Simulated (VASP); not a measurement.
## TaN: single point with PBEsol

TaN:

```xyz
2
Lattice="0.0000 2.1790 2.1790 2.1790 0.0000 2.1790 2.1790 2.1790 0.0000" Properties=species:S:1:pos:R:3 pbc="T T T"
Ta    2.1790    2.1790    2.1790
N     0.0000    0.0000    0.0000
```

```yaml
Program: VASP 6.6.1
Task: single point
Functional: PBEsol
Potentials_or_basis: VASP PAW PBE potentials, release 64 (Ta_pv, N)
Cutoff: 600 eV
k_mesh: 13 × 13 × 13
Occupations: methfessel-paxton, width 0.1 eV
Spin: no spin polarisation
```

```
Pressure               : 5.3 GPa
Band gap on the k mesh : zero (bands 8 and 9 overlap by 4.05 eV)
```

Levels at points of the mesh, in eV from the Fermi level:
| k point | band 4 | band 5 | band 6 | band 7 | band 8 | band 9 | band 10 | band 11 | band 12 | band 13 |
| --- | --- | --- | --- | --- | --- | --- | --- | --- | --- | --- |
| (0.00, 0.00, 0.00) | -19.12 | -3.96 | -3.96 | -3.96 | -2.29 | -2.29 | -2.29 | -0.05 | -0.05 | 1.70 |

Run time: 22 s on 1 thread of Intel Xeon 8481C, on a shared host, peak memory 0.18 GiB.

Caveat: the cell stands under pressure; the PAW data sets were made with another functional, which shifts forces and pressure a little; spin-orbit coupling is left out, which moves the levels of the heavy elements.
